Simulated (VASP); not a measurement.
# Sr in VASP: single point with PBE

Aim: the single point of Sr with PBE.

All numbers are computed with VASP 6.6.1; they aren't measurements. Logs are shortened: lines on timing, memory, paths and dates and some standing lists are left out, and cuts for length are marked.

**1. The cell of the first run**

The cell holds a sublattice, 1 atom: a = 4.110 Å, b = 4.110 Å, c = 4.110 Å, α = 90.00°, β = 90.00°, γ = 90.00°.

**2. Single point, PBE**

Contents of INCAR:

```
PREC = Accurate
ENCUT = 400
EDIFF = 1E-6
ISMEAR = 0
SIGMA = 0.1
LREAL = False
LASPH = True
NELM = 120
ALGO = Normal
ISIF = 2
LWAVE = False
LCHARG = False
GGA = PE
NBANDS = 11
GGA_COMPAT = False
```

Contents of KPOINTS:

```
Automatic mesh
0
Gamma
  6 6 6
```

Contents of POSCAR:

```
Sr
1.0
    4.1102480000      0.0000000000      0.0000000000
    0.0000000000      4.1102480000      0.0000000000
    0.0000000000      0.0000000000      4.1102480000
Sr
1
Direct
    0.0000000000      0.0000000000      0.0000000000
```

Potentials or basis: VASP PAW PBE potentials, release 64 (Sr_sv).

The run is started by

```
$ cat potpaw_PBE.64/Sr_sv/POTCAR > POTCAR
$ mpirun -np 1 vasp_std > vasp.out
```

OUTCAR:

```text
PREC = Accurate
   ENCUT = 400
   EDIFF = 1E-6
   ISMEAR = 0
   LREAL = False
   LASPH = True
   NELM = 120
   ISIF = 2
   GGA = PE

 ion  position               nearest neighbor table
   1  0.000  0.000  0.000-

  LATTYP: Found a simple cubic cell.
 ALAT       =     4.1102480000

  Lattice vectors:

 A1 = (   4.1102480000,   0.0000000000,   0.0000000000)
 A2 = (   0.0000000000,   4.1102480000,   0.0000000000)
 A3 = (   0.0000000000,   0.0000000000,   4.1102480000)

Analysis of symmetry for initial positions (statically):
=====================================================================
 Subroutine PRICEL returns:
 Original cell was already a primitive cell.

 Routine SETGRP: Setting up the symmetry group for a
 simple cubic supercell.

 Subroutine GETGRP returns: Found 48 space group operations
 (whereof 48 operations were pure point group operations)
 out of a pool of 48 trial point group operations.

The static configuration has the point symmetry O_h .

Analysis of symmetry for dynamics (positions and initial velocities):
=====================================================================
 Subroutine PRICEL returns:
 Original cell was already a primitive cell.

 Routine SETGRP: Setting up the symmetry group for a
 simple cubic supercell.

 Subroutine GETGRP returns: Found 48 space group operations
 (whereof 48 operations were pure point group operations)
 out of a pool of 48 trial point group operations.

The dynamic configuration has the point symmetry O_h .

 Subroutine INISYM returns: Found 48 space group operations
 (whereof 48 operations are pure point group operations),
 and found     1 'primitive' translations

----------------------------------------------------------------------------------------

                                     Primitive cell

  volume of cell :      69.4391

  direct lattice vectors                    reciprocal lattice vectors
     4.110248000  0.000000000  0.000000000     0.243294322  0.000000000  0.000000000
     0.000000000  4.110248000  0.000000000     0.000000000  0.243294322  0.000000000
     0.000000000  0.000000000  4.110248000     0.000000000  0.000000000  0.243294322

  length of vectors
     4.110248000  4.110248000  4.110248000     0.243294322  0.243294322  0.243294322

  position of ions in fractional coordinates (direct lattice)
     0.000000000  0.000000000  0.000000000

  ion indices of the primitive-cell ions
   primitive index   ion index
                 1           1
[... 73 lines left out ...]
   ISIF   =      2    stress and relaxation
   ISYM   =      2    0-nonsym 1-usesym 2-fastsym
   POTIM  = 0.5000    time-step for ionic-motion
   TEBEG  =    0.0;   TEEND  =   0.0 temperature during run
   PSTRESS=    0.0 pullay stress
   NELECT =      10.0000    total number of electrons
   NUPDOWN=      -1.0000    fix difference up-down
   EMIN   =  10.00;   EMAX   =-10.00  energy-range for DOS
   EFERMI =   0.00;   METHOD = LEGACY
   ISMEAR =     0;   SIGMA  =   0.10  broadening in eV -4-tet -1-fermi 0-gaus
   EFERMI_NEDOS =   21; number of points for ismear=-14 and -15
   IALGO  =     38    algorithm
   IMIX   =      4    mixing-type and parameters
     AMIX     =   0.40;   BMIX     =  1.00
     AMIX_MAG =   1.60;   BMIX_MAG =  1.00
  volume/ion in A,a.u.               =      69.44       468.60
  Fermi-wavevector in a.u.,A,eV,Ry     =   0.858104  1.621582 10.018557  0.736343
  Thomas-Fermi vector in A             =   1.975259
   LORBIT       =      0    0 simple, 1 ext, 2 COOP (PROOUT), +10 PAW based schemes
   GGA     = PE    functional components
   LHFCALC =     F    Hartree Fock is set to
   AEXX    =    0.0000 exact exchange contribution
   IVDW    =     0    specifies the selected vdW correction
   LEPSILON=     F    determine dielectric tensor
   LRPA    =     F    only Hartree local field effects (RPA)
 non-spin polarized calculation
 Gauss-broadening in eV      SIGMA  =   0.10
  energy-cutoff  :      400.00
  volume of cell :       69.44
 maximum number of plane-waves:      1328
 NGX is ok and might be reduce to    28
   NGX = 13   NGY = 13   NGZ = 13

 number of electron      10.0000001 magnetization

 Free energy of the ion-electron system (eV)
  ---------------------------------------------------
  ext. energy  EPLUGINS =         0.00000000
  ---------------------------------------------------
  free energy    TOTEN  =        -1.20711225 eV

  energy without entropy =       -1.19537636  energy(sigma->0) =       -1.20124431

 E-fermi :   0.6626     XC(G=0):  -6.6640

 val. band max:        0.6568322990   @ k =   0.5000   0.3333   0.1667
 cond. band min:       0.7050649727   @ k =   0.5000   0.5000   0.1667
 fundamental gap:      0.0482326737
 Fermi energy:         0.6626150792

 k-point     1 :       0.0000    0.0000    0.0000
  band No.  band energies     occupation
      1     -36.4252      2.00000
      2     -18.3132      2.00000
      3     -18.3132      2.00000
      4     -18.3132      2.00000
      5      -2.4277      2.00000
      6       1.4795      0.00000
      7       1.4795      0.00000
      8       4.9272      0.00000
      9       4.9272      0.00000
     10       4.9272      0.00000
     11       7.0582      0.00000
[... 253 lines left out ...]
 k-point    20 :       0.5000    0.5000    0.5000
  band No.  band energies     occupation
      1     -36.4031      2.00000
      2     -18.4249      2.00000
      3     -18.4249      2.00000
      4     -18.4249      2.00000
      5       1.3868      0.00000
      6       1.3868      0.00000
      7       1.3868      0.00000
      8       4.7463      0.00000
      9       4.7463      0.00000
     10       4.7463      0.00000
     11       4.9959      0.00000

------------------------ aborting loop because EDIFF is reached ----------------------------------------

  FORCE on cell =-STRESS in cart. coord.  units (eV):
  Direction    XX          YY          ZZ          XY          YZ          ZX
  --------------------------------------------------------------------------------------
  -------------------------------------------------------------------------------------
  Total       -0.4326839     -0.4326839     -0.4326839     -0.0000000      0.0000000     -0.0000000
  in kB       -9.9833711     -9.9833711     -9.9833711     -0.0000000      0.0000000     -0.0000000
  external PRESSURE =      -9.9833711 kB  Pullay stress =       0.0000000 kB

 VOLUME and BASIS-vectors are now :
 -----------------------------------------------------------------------------
  energy-cutoff  :      400.00
  volume of cell :       69.44
      direct lattice vectors                 reciprocal lattice vectors
     4.110248000  0.000000000  0.000000000     0.243294322  0.000000000  0.000000000
     0.000000000  4.110248000  0.000000000     0.000000000  0.243294322  0.000000000
     0.000000000  0.000000000  4.110248000     0.000000000  0.000000000  0.243294322

 POSITION                                       TOTAL-FORCE (eV/Angst)
 -----------------------------------------------------------------------------------
      0.00000      0.00000      0.00000         0.000000      0.000000      0.000000
 -----------------------------------------------------------------------------------
    total drift:                               -0.000000     -0.000000     -0.000000

  FREE ENERGIE OF THE ION-ELECTRON SYSTEM (eV)
  ---------------------------------------------------
  free  energy   TOTEN  =        -1.2071122545 eV

  energy  without entropy=       -1.1953763573  energy(sigma->0) =       -1.20124431
```

It took 13 s on 1 thread of Intel Xeon 8259CL, shared host; peak memory 0.15 GiB.

Results:

| Quantity | Value |
| --- | --- |
| Free energy | -1.2071 eV |
| Pressure | -1.0 GPa |
| Band gap on the k mesh | zero (band 5 reaches 1.39 eV, above the bottom of band 6 at 0.44 eV) |

Levels at points of the mesh, in eV from the Fermi level:
```tsv
k point	band 1	band 2	band 3	band 4	band 5	band 6	band 7	band 8	band 9	band 10
(0.00, 0.00, 0.00)	-37.09	-18.98	-18.98	-18.98	-3.09	0.82	0.82	4.26	4.26	4.26
(0.50, 0.00, 0.00)	-37.08	-19.12	-18.96	-18.96	-1.21	-0.22	1.28	2.81	2.81	4.41
(0.50, 0.50, 0.00)	-37.07	-19.10	-19.10	-18.95	-0.12	0.55	1.82	1.82	3.15	3.15
(0.50, 0.50, 0.50)	-37.07	-19.09	-19.09	-19.09	0.72	0.72	0.72	4.08	4.08	4.08
```
